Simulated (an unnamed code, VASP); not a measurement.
## One calculation of KF, two programs

POSCAR

```
KF
1.0
    4.5291217388      0.0000000000      0.0000000000
   -2.2645608694      3.9223344826      0.0000000000
    0.0000000000      0.0000000000      5.3238933904
K F
2 2
Direct
    0.3333333333      0.6666666667      0.2500000000
    0.6666666667      0.3333333333      0.7500000000
    0.6666666667      0.3333333333      0.2500000000
    0.3333333333      0.6666666667      0.7500000000
```

INCAR.step1

```
SYSTEM = KF
PREC = Accurate
ENCUT = 520
ISMEAR = 0
SIGMA = 0.01
LREAL = .False.
LASPH = .True.
NELM = 60
NBANDS = 24
GGA = PE
ALGO = Normal
EDIFF = 1E-4
LWAVE = .True.
LCHARG = .False.
```

File INCAR.step2:

```
SYSTEM = KF
PREC = Accurate
ENCUT = 520
EDIFF = 1E-7
ISMEAR = 0
SIGMA = 0.01
LREAL = .False.
LASPH = .True.
NELM = 60
ALGO = Normal
ISIF = 2
LWAVE = .False.
LCHARG = .False.
METAGGA = R2SCAN
LMIXTAU = .True.
NBANDS = 24
ISTART = 1
```

The input KPOINTS:

```
Automatic mesh
0
Gamma
  6 6 4
  0 0 0
```

Input for the unnamed code:

```yaml
crystal:
  lattice:
    - [4.5291217388, 0.0, 0.0]
    - [-2.2645608694, 3.9223344826, 0.0]
    - [0.0, 0.0, 5.3238933904]
  atoms:
    - { symbol: K, position: [0.3333333333, 0.6666666667, 0.25] }
    - { symbol: K, position: [0.6666666667, 0.3333333333, 0.75] }
    - { symbol: F, position: [0.6666666667, 0.3333333333, 0.25] }
    - { symbol: F, position: [0.3333333333, 0.6666666667, 0.75] }
kpoints:
  mp_grid: { grid: [6, 6, 4] }
hamiltonian:
  xc: r2scan
scf:
  occupations: { method: fixed }
  n_extra_bands: 5
output:
  forces: true
  stress: true
  eigenvalues: true
```

Alike in both runs: task single point; functional r2SCAN; k mesh 6 × 6 × 4; no spin polarisation.

|  | VASP | unnamed code |
| --- | --- | --- |
| version | VASP 6.6.1 | unnamed code |
| potentials or method | VASP PAW PBE potentials, release 64 (K_sv, F) | plane waves, PAW |
| plane-wave cutoff (eV) | 520 | 500 |
| occupations | gaussian, width 0.01 eV | fixed |
| valence electrons in the cell | 32 | 32 |

|  | VASP | unnamed code | unnamed code less VASP |
| --- | --- | --- | --- |
| gap on the k mesh at the Fermi level (eV) | 5.87 | 5.88 | +0.007 |
| pressure (GPa) | -0.8 | -0.7 | +0.04 |
| traceless stress, the component that is largest in VASP (GPa) | -0.07 | -0.08 | -0.009 |

VASP's potentials were made for PBE, not for r2SCAN.

Time and hardware:

- unnamed code: 3.8 s of wall time on 2 threads of an Arm Neoverse V1, started by `dft run input.yaml --threads 2 --pin off --max-ram 2764MiB --backend cpu --events-out ev --progress --plain --runs-dir out`.

Each time is that of a single run on a shared host, so it is rough. A time includes anything else that the run computed. The unnamed code was a development build. These times show the scale of the cost.
